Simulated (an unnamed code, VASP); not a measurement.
**Sn2TeO3: VASP beside the unnamed code**

```
Sn Te O
1.0
    -2.78081    2.78081    3.95142
     2.78081   -2.78081    3.95142
     2.78081    2.78081   -3.95142
Sn Te O
2 1 3
Direct
  0.50000 0.00000 0.50000
  0.00000 0.50000 0.50000
  0.50000 0.50000 0.00000
  0.75000 0.25000 0.50000
  0.25000 0.75000 0.50000
  0.00000 0.00000 0.00000
```

Alike in both runs: functional PBE; k mesh 3 × 3 × 3; occupations gaussian, width 0.15 eV; no spin polarisation.

The unnamed code relaxed the structure, and its values are those at the end. VASP's run is a single point on that final structure, the one shown.

|  | VASP | unnamed code |
| --- | --- | --- |
| version | VASP 6.6.1 | unnamed code |
| potentials or method | VASP PAW PBE potentials, release 64 (Sn_d, Te, O) | scalar-relativistic, plane waves, PAW |
| plane-wave cutoff (eV) | 600 | 420 |
| valence electrons in the cell | 52 | 62 |

|  | VASP | unnamed code | unnamed code less VASP |
| --- | --- | --- | --- |
| gap on the k mesh at the Fermi level (eV) | none | none | - |
| pressure (GPa) | 0.3 | 0.2 | -0.06 |

A gap of «none» marks a metal or a gap that the smearing closes. VASP's potentials hold 52 valence electrons a cell and the unnamed code's 62, so a difference there can come from the potentials and not from the codes.

The k mesh is coarse, so the values compare programs but aren't converged. Neither program's run includes spin-orbit coupling.

Run times:

- unnamed code: 29 s of wall time on 1 thread of an Arm Neoverse V1, started by `dft run input.yaml --threads 1 --pin off --max-ram 2560MiB --backend cpu --events-out ev --progress --plain --runs-dir out`.

Each run was timed once on a shared host, so it is rough. The unnamed code's time covers its whole relaxation, of 11 steps. The unnamed code was a development build.
